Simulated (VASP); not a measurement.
A run of VASP 6.6.1 is set up as follows.

The input INCAR:

```
SYSTEM = CdTeH
  PREC = Accurate
  ENCUT = 400
  EDIFF = 1E-6
  ISMEAR = 0
  SIGMA = 0.05
  LREAL = .FALSE.
  LASPH = .TRUE.
  NELM = 120
  ALGO = Normal
  ISIF = 2
  LWAVE = .FALSE.
  LCHARG = .TRUE.
  LDIPOL = .TRUE.
  IDIPOL = 3
  DIPOL = 0.5 0.5 0.337
  GGA = PE
  LELF = .TRUE.
  LVHAR = .TRUE.
  LVACPOTAV = .TRUE.
  NBANDS = 28
  GGA_COMPAT = .FALSE.
  NELMDL = -8
```

The input KPOINTS:

```
regular mesh
0
G
  6 6 1
  0 0 0
```

The input POSCAR:

```
CdTeH
1.0
    4.6794578624      0.0000000000      0.0000000000
   -2.3397289312      4.0525293848      0.0000000000
    0.0000000000      0.0000000000     22.5807281007
Te Cd H
2 2 2
Direct
    0.0000000000      0.0000000000      0.1771422065
    0.3333333333      0.6666666667      0.3590151309
    0.3333333333      0.6666666667      0.2194433374
    0.6666666667      0.3333333333      0.3800022773
    0.5744403150      0.4255596850      0.4424449051
    0.7588930183      0.2411069817      0.4424449051
```

Potentials or basis: VASP PAW PBE potentials, release 64 (Te, Cd, H).

The run is started by

```sh
$ cat potpaw_PBE.64/Te/POTCAR potpaw_PBE.64/Cd/POTCAR potpaw_PBE.64/H/POTCAR > POTCAR
$ mpirun -np 1 vasp_std > vasp.out
```

What does it give for the band gap on the k mesh?

Zero (bands 19 and 20 overlap by 0.13 eV).

Predict the largest force.

3.279 eV/Å.

Forces in eV/Å, atoms in the order of the input:
```
Te   0.025 -0.014  0.370
Te   0.221 -0.128 -1.276
Cd  -0.003  0.002 -0.289
Cd   0.010 -0.006 -3.279
H   -0.313  0.181  2.250
H    0.060 -0.035  2.225
```

Caveat: spin-orbit coupling is left out, which moves the levels of the heavy elements.

Timing: the PBE single point behind this (6 atoms in its input) took 3 min of wall time on one MPI rank of Intel Xeon 8481C. The host was shared with other jobs, which can slow a run.
